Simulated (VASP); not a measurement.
# HfSiO4 (I4_1/amd) in VASP: notebook

The runs below take HfSiO4 through single point, with PBE.

Everything below comes from runs of VASP 6.6.1. Logs are shortened: lines on timing, memory, paths and dates and some standing lists are left out, and cuts for length are marked.

### Step 1. The cell of the first run

Symmetry: I4_1/amd, No. 141, tetragonal system. Conventional cell: a = 6.645 Å, b = 6.645 Å, c = 6.014 Å, α = 90.00°, β = 90.00°, γ = 90.00°. Within 2.8 Å of Hf (site symmetry -4m2) lie 8 O at 2.14 to 2.28 Å. Within 2.2 Å of Si (site symmetry -4m2) lie 4 O at 1.64 Å. O (site symmetry m) has 1 Si at 1.64 Å and 2 Hf at 2.14 to 2.28 Å within 2.3 Å.

### Step 2. Single point, PBE

INCAR reads:

```
PREC = Accurate
ENCUT = 600
EDIFF = 1E-6
ISMEAR = 0
SIGMA = 0.02
LREAL = F
LASPH = T
NELM = 120
ALGO = Normal
ISIF = 2
LWAVE = F
LCHARG = F
GGA = PE
NBANDS = 50
GGA_COMPAT = F
```

KPOINTS reads:

```
regular mesh
0
Gamma
  6 6 6
```

POSCAR reads:

```
HfSiO4
1.0
   -3.3226802542      3.3226802542      3.0071125590
    3.3226802542     -3.3226802542      3.0071125590
    3.3226802542      3.3226802542     -3.0071125590
Hf Si O
2 2 8
Direct
    0.7500000000      0.2500000000      0.5000000000
    0.0000000000      0.0000000000      0.0000000000
    0.2500000000      0.7500000000      0.5000000000
    0.5000000000      0.5000000000      0.0000000000
    0.1347311457      0.3189253279      0.8158058178
    0.0689253279      0.7531195101      0.6841941822
    0.5031195101      0.3189253279      0.1841941822
    0.0689253279      0.3847311457      0.3158058178
    0.6152688543      0.9310746721      0.6841941822
    0.6810746721      0.8652688543      0.1841941822
    0.2468804899      0.9310746721      0.3158058178
    0.6810746721      0.4968804899      0.8158058178
```

Potentials or basis: VASP PAW PBE potentials, release 64 (Hf_pv, Si, O).

Run with:

```
$ cat potpaw_PBE.64/Hf_pv/POTCAR potpaw_PBE.64/Si/POTCAR potpaw_PBE.64/O/POTCAR > POTCAR
$ mpirun -np 1 vasp_std > vasp.out
```

OUTCAR:

```text
PREC = Accurate
   ENCUT = 600
   EDIFF = 1E-6
   ISMEAR = 0
   LREAL = F
   LASPH = T
   NELM = 120
   ISIF = 2
   GGA = PE

 ion  position               nearest neighbor table
   1  0.750  0.250  0.500-   7 2.14  12 2.14  10 2.14   5 2.14   6 2.28  11 2.28   9 2.28   8 2.28
                             3 3.01   3 3.01   2 3.65   2 3.65   2 3.65   2 3.65
   2  0.000  0.000  0.000-   6 2.14  11 2.14   9 2.14   8 2.14   7 2.28  12 2.28   5 2.28  10 2.28
                             4 3.01   4 3.01   1 3.65   1 3.65   1 3.65   1 3.65
   3  0.250  0.750  0.500-   8 1.64   9 1.64   6 1.64  11 1.64   1 3.01   1 3.01
   4  0.500  0.500  0.000-   5 1.64  10 1.64   7 1.64  12 1.64   2 3.01   2 3.01
   5  0.135  0.319  0.816-   4 1.64   1 2.14   2 2.28
   6  0.069  0.753  0.684-   3 1.64   2 2.14   1 2.28
   7  0.503  0.319  0.184-   4 1.64   1 2.14   2 2.28
   8  0.069  0.385  0.316-   3 1.64   2 2.14   1 2.28
   9  0.615  0.931  0.684-   3 1.64   2 2.14   1 2.28
  10  0.681  0.865  0.184-   4 1.64   1 2.14   2 2.28
  11  0.247  0.931  0.316-   3 1.64   2 2.14   1 2.28
  12  0.681  0.497  0.816-   4 1.64   1 2.14   2 2.28

  LATTYP: Found a body centered tetragonal cell.
 ALAT       =     6.6453605084
 C/A-ratio  =     0.9050261623

  Lattice vectors:

 A1 = (  -3.3226802542,   3.3226802542,   3.0071125590)
 A2 = (   3.3226802542,  -3.3226802542,   3.0071125590)
 A3 = (   3.3226802542,   3.3226802542,  -3.0071125590)

Analysis of symmetry for initial positions (statically):
=====================================================================
 Subroutine PRICEL returns:
 Original cell was already a primitive cell.

 Routine SETGRP: Setting up the symmetry group for a
 body centered tetragonal supercell.

 Subroutine GETGRP returns: Found 16 space group operations
 (whereof  8 operations were pure point group operations)
 out of a pool of 16 trial point group operations.

The static configuration has the point symmetry D_2d.
 The point group associated with its full space group is D_4h.

Analysis of symmetry for dynamics (positions and initial velocities):
=====================================================================
 Subroutine PRICEL returns:
 Original cell was already a primitive cell.

 Routine SETGRP: Setting up the symmetry group for a
 body centered tetragonal supercell.

 Subroutine GETGRP returns: Found 16 space group operations
 (whereof  8 operations were pure point group operations)
 out of a pool of 16 trial point group operations.

The dynamic configuration has the point symmetry D_2d.
 The point group associated with its full space group is D_4h.

 Subroutine INISYM returns: Found 16 space group operations
 (whereof  8 operations are pure point group operations),
 and found     1 'primitive' translations

----------------------------------------------------------------------------------------

                                     Primitive cell

  volume of cell :     132.7965

  direct lattice vectors                    reciprocal lattice vectors
    -3.322680254  3.322680254  3.007112559     0.000000000  0.150480926  0.166272459
     3.322680254 -3.322680254  3.007112559     0.150480926  0.000000000  0.166272459
     3.322680254  3.322680254 -3.007112559     0.150480926  0.150480926  0.000000000

  length of vectors
     5.578811171  5.578811171  5.578811171     0.224256638  0.224256638  0.212812166

  position of ions in fractional coordinates (direct lattice)
     0.750000000  0.250000000  0.500000000
     0.000000000  0.000000000  0.000000000
     0.250000000  0.750000000  0.500000000
     0.500000000  0.500000000  0.000000000
     0.134731146  0.318925328  0.815805818
     0.068925328  0.753119510  0.684194182
     0.503119510  0.318925328  0.184194182
     0.068925328  0.384731146  0.315805818
     0.615268854  0.931074672  0.684194182
     0.681074672  0.865268854  0.184194182
     0.246880490  0.931074672  0.315805818
     0.681074672  0.496880490  0.815805818

  ion indices of the primitive-cell ions
   primitive index   ion index
                 1           1
                 2           2
                 3           3
                 4           4
                 5           5
                 6           6
                 7           7
                 8           8
                 9           9
                10          10
                11          11
                12          12

----------------------------------------------------------------------------------------

 KPOINTS: regular mesh

Automatic generation of k-mesh.
 Grid dimensions read from file:
 generate k-points for:    6    6    6

 Generating k-lattice:

  Cartesian coordinates                     Fractional coordinates (reciprocal lattice)
     0.000000000  0.025080154  0.027712077     0.166666667  0.000000000  0.000000000
     0.025080154  0.000000000  0.027712077     0.000000000  0.166666667  0.000000000
     0.025080154  0.025080154  0.000000000     0.000000000  0.000000000  0.166666667

  Length of vectors
     0.037376106  0.037376106  0.035468694

  Shift w.r.t. Gamma in fractional coordinates (k-lattice)
     0.000000000  0.000000000  0.000000000

 Subroutine IBZKPT returns following result:
 ===========================================

 Found     30 irreducible k-points:

 Following reciprocal coordinates:
            Coordinates               Weight
  0.000000  0.000000  0.000000      1.000000
  0.166667  0.000000  0.000000      8.000000
  0.333333  0.000000 -0.000000      8.000000
  0.500000  0.000000 -0.000000      4.000000
  0.166667  0.166667  0.000000      8.000000
  0.333333  0.166667 -0.000000     16.000000
[... 16 lines left out ...]
 -0.333333 -0.333333  0.166667      8.000000
 -0.166667 -0.333333  0.166667      8.000000
 [... further k-points ...]
   k-points           NKPTS =     30   k-points in BZ     NKDIM =     30   number of bands    NBANDS=     50
   number of dos      NEDOS =    301   number of ions     NIONS =     12
   total plane-waves  NPLWV = 110592
   dimension x,y,z NGX =    48 NGY =   48 NGZ =   48
   dimension x,y,z NGXF=    96 NGYF=   96 NGZF=   96
   ions per type =               2   2   8
   NGX,Y,Z   is equivalent  to a cutoff of  14.30, 14.30, 14.30 a.u.
   NGXF,Y,Z  is equivalent  to a cutoff of  28.61, 28.61, 28.61 a.u.
 SYSTEM =  unknown system
   PREC   = accura    normal or accurate (medium, high low for compatibility)
   ISTART =      0    job   : 0-new  1-cont  2-samecut
   ICHARG =      2    charge: 1-file 2-atom 10-const
   ISPIN  =      1    spin polarized calculation?
   LNONCOLLINEAR =      F non collinear calculations
   LSORBIT =      F    spin-orbit coupling
   LASPH  =      T    aspherical Exc in radial PAW
   ENCUT  =  600.0 eV  44.10 Ry    6.64 a.u.  11.14 11.14 11.14*2*pi/ulx,y,z
   NELM   =    120;   NELMIN=  2; NELMDL= -5     # of ELM steps
   EDIFF  = 0.1E-05   stopping-criterion for ELM
   LREAL  =      F    real-space projection
   EDIFFG = 0.1E-04   stopping-criterion for IOM
   NSW    =      0    number of steps for IOM
   IBRION =     -1    ionic relax: 0-MD 1-quasi-New 2-CG
   NFREE  =      0    steps in history (QN), initial steepest desc. (CG)
   ISIF   =      2    stress and relaxation
   ISYM   =      2    0-nonsym 1-usesym 2-fastsym
   POTIM  = 0.5000    time-step for ionic-motion
   TEBEG  =    0.0;   TEEND  =   0.0 temperature during run
   PSTRESS=    0.0 pullay stress
   NELECT =      76.0000    total number of electrons
   NUPDOWN=      -1.0000    fix difference up-down
   EMIN   =  10.00;   EMAX   =-10.00  energy-range for DOS
   EFERMI =   0.00;   METHOD = LEGACY
   ISMEAR =     0;   SIGMA  =   0.02  broadening in eV -4-tet -1-fermi 0-gaus
   EFERMI_NEDOS =   21; number of points for ismear=-14 and -15
   IALGO  =     38    algorithm
   IMIX   =      4    mixing-type and parameters
     AMIX     =   0.40;   BMIX     =  1.00
     AMIX_MAG =   1.60;   BMIX_MAG =  1.00
  volume/ion in A,a.u.               =      11.07        74.68
  Fermi-wavevector in a.u.,A,eV,Ry     =   1.359201  2.568518 25.135785  1.847428
  Thomas-Fermi vector in A             =   2.485969
   LORBIT       =      0    0 simple, 1 ext, 2 COOP (PROOUT), +10 PAW based schemes
   GGA     = PE    functional components
   LHFCALC =     F    Hartree Fock is set to
   AEXX    =    0.0000 exact exchange contribution
   IVDW    =     0    specifies the selected vdW correction
   LEPSILON=     F    determine dielectric tensor
   LRPA    =     F    only Hartree local field effects (RPA)
 non-spin polarized calculation
 Gauss-broadening in eV      SIGMA  =   0.02
  energy-cutoff  :      600.00
  volume of cell :      132.80
 maximum number of plane-waves:      4460
 NGX is ok and might be reduce to    48
   NGX = 23   NGY = 23   NGZ = 23

 number of electron      76.0000007 magnetization

 Free energy of the ion-electron system (eV)
  ---------------------------------------------------
  ext. energy  EPLUGINS =         0.00000000
  ---------------------------------------------------
  free energy    TOTEN  =      -108.68419130 eV

  energy without entropy =     -108.68419130  energy(sigma->0) =     -108.68419130

 E-fermi :   3.1484     XC(G=0): -10.9391

 val. band max:        3.0533168924   @ k =   0.0000   0.0000   0.0000
 cond. band min:       8.3252722580   @ k =   0.3333   0.3333   0.1667
 fundamental gap:      5.2719553655
 Fermi energy:         3.1483584338

 k-point     1 :       0.0000    0.0000    0.0000
  band No.  band energies     occupation
      1     -26.4108      2.00000
      2     -26.4108      2.00000
      3     -26.3508      2.00000
      4     -26.3418      2.00000
      5     -26.2559      2.00000
      6     -26.2559      2.00000
[... 42 lines left out ...]
     49      12.0395      0.00000
     50      12.6413      0.00000
[... 1217 lines left out ...]
     49      11.6109      0.00000
     50      12.5956      0.00000

 [... further k-points ...]

------------------------ aborting loop because EDIFF is reached ----------------------------------------

  FORCE on cell =-STRESS in cart. coord.  units (eV):
  Direction    XX          YY          ZZ          XY          YZ          ZX
  --------------------------------------------------------------------------------------
  -------------------------------------------------------------------------------------
  Total       -1.6272566     -1.6272566     -1.3659880      0.0000000      0.0000000      0.0000000
  in kB      -19.6326916    -19.6326916    -16.4805117      0.0000000      0.0000000      0.0000000
  external PRESSURE =     -18.5819650 kB  Pullay stress =       0.0000000 kB

 VOLUME and BASIS-vectors are now :
 -----------------------------------------------------------------------------
  energy-cutoff  :      600.00
  volume of cell :      132.80
      direct lattice vectors                 reciprocal lattice vectors
    -3.322680254  3.322680254  3.007112559     0.000000000  0.150480926  0.166272459
     3.322680254 -3.322680254  3.007112559     0.150480926  0.000000000  0.166272459
     3.322680254  3.322680254 -3.007112559     0.150480926  0.150480926  0.000000000

 POSITION                                       TOTAL-FORCE (eV/Angst)
 -----------------------------------------------------------------------------------
      0.00000      3.32268      1.50356         0.000000     -0.000000      0.000000
      0.00000      0.00000      0.00000         0.000000     -0.000000      0.000000
      3.32268      0.00000      1.50356         0.000000     -0.000000      0.000000
      0.00000      0.00000      3.00711         0.000000     -0.000000      0.000000
      3.32268      2.09864     -1.08902         0.000000     -0.124321     -0.131033
      4.54672      0.00000      0.41453         0.124321     -0.000000     -0.131033
      0.00000      1.22404      1.91809         0.000000      0.124321     -0.131033
      2.09864     -0.00000      0.41453        -0.124321      0.000000     -0.131033
      3.32268      1.22404      2.59258        -0.000000      0.124321      0.131033
      1.22404      0.00000      4.09614         0.124321     -0.000000      0.131033
      3.32268     -1.22404      2.59258         0.000000     -0.124321      0.131033
      2.09864      3.32268      1.08902        -0.124321      0.000000      0.131033
 -----------------------------------------------------------------------------------
    total drift:                                0.000000     -0.000000      0.000000

  FREE ENERGIE OF THE ION-ELECTRON SYSTEM (eV)
  ---------------------------------------------------
  free  energy   TOTEN  =      -108.6841912982 eV

  energy  without entropy=     -108.6841912982  energy(sigma->0) =     -108.68419130
```

Wall time 5.5 min (1 thread of Oxide Virtual Turin-like, shared host); peak memory 0.4 GiB.

What came out:

```yaml
Free_energy: -108.6842 eV
Pressure: -1.9 GPa
Largest_force: 0.181 eV/Å
Band_gap_on_the_k_mesh: 5.27 eV (least direct gap 5.60 eV)
```

Forces in eV/Å, atoms in the order of the input:
```
Hf   0.000  0.000  0.000
Hf   0.000  0.000  0.000
Si   0.000  0.000  0.000
Si   0.000  0.000  0.000
O    0.000 -0.124 -0.131
O    0.124  0.000 -0.131
O    0.000  0.124 -0.131
O   -0.124  0.000 -0.131
O    0.000  0.124  0.131
O    0.124  0.000  0.131
O    0.000 -0.124  0.131
O   -0.124  0.000  0.131
```

Levels at points of the mesh, in eV from the valence-band top:
```
           k point  band 35  band 36  band 37  band 38  band 39  band 40  band 41  band 42
(0.00, 0.00, 0.00)    -0.60    -0.60    -0.53     0.00     5.60     5.91     5.97     6.04
(0.50, 0.00, 0.00)    -0.95    -0.80    -0.24    -0.22     5.50     5.66     6.39     6.55
(0.50, 0.50, 0.00)    -0.89    -0.89    -0.58    -0.58     5.28     5.28     6.35     6.35
(0.50, 0.50, 0.50)    -1.07    -1.07    -0.89    -0.89     6.06     6.06     6.38     6.38
```

Caveat: spin-orbit coupling is left out, which moves the levels of the heavy elements. A k mesh can miss the band edges.

### Step 3. Single point, PBE

INCAR reads:

```
SYSTEM = HfSiO4
PREC = Accurate
ENCUT = 600
EDIFF = 1E-6
ISMEAR = 0
SIGMA = 0.02
LREAL = .FALSE.
LASPH = .TRUE.
NELM = 120
ALGO = Normal
ISIF = 2
LWAVE = .FALSE.
LCHARG = .FALSE.
GGA = PE
NBANDS = 50
GGA_COMPAT = .FALSE.
```

KPOINTS reads:

```
regular mesh
0
G
  6 6 6
  0 0 0
```

POSCAR is that of step 2.

Potentials or basis: VASP PAW PBE potentials, release 64 (Hf_pv, Si, O).

Run with:

```
$ cat potpaw_PBE.64/Hf_pv/POTCAR potpaw_PBE.64/Si/POTCAR potpaw_PBE.64/O/POTCAR > POTCAR
$ mpirun -np 1 vasp_std > vasp.out
```

Wall time 7.2 min (1 thread of Oxide Virtual Turin-like, shared host); peak memory 0.4 GiB.

The run converged. Its results:

| Quantity | Value |
| --- | --- |
| Free energy | -108.6842 eV |
| Pressure | -1.9 GPa |
| Largest force | 0.181 eV/Å |
| Band gap on the k mesh | 5.27 eV (least direct gap 5.60 eV) |

Forces on the atoms (eV/Å):
```
Hf   0.000  0.000  0.000
Hf   0.000  0.000  0.000
Si   0.000  0.000  0.000
Si   0.000  0.000  0.000
O    0.000 -0.124 -0.131
O    0.124  0.000 -0.131
O    0.000  0.124 -0.131
O   -0.124  0.000 -0.131
O    0.000  0.124  0.131
O    0.124  0.000  0.131
O    0.000 -0.124  0.131
O   -0.124  0.000  0.131
```

Stress tensor (GPa, compression positive):
```
-1.96  0.00  0.00
 0.00 -1.96  0.00
 0.00  0.00 -1.65
```

Levels at points of the mesh, in eV from the valence-band top:
```csv
k point,band 35,band 36,band 37,band 38,band 39,band 40,band 41,band 42
"(0.00, 0.00, 0.00)",-0.60,-0.60,-0.53,0.00,5.60,5.91,5.97,6.04
"(0.50, 0.00, 0.00)",-0.95,-0.80,-0.24,-0.22,5.50,5.66,6.39,6.55
"(0.50, 0.50, 0.00)",-0.89,-0.89,-0.58,-0.58,5.28,5.28,6.35,6.35
"(0.50, 0.50, 0.50)",-1.07,-1.07,-0.89,-0.89,6.06,6.06,6.38,6.38
```

Caveat: spin-orbit coupling is left out, which moves the levels of the heavy elements. A k mesh can miss the band edges.
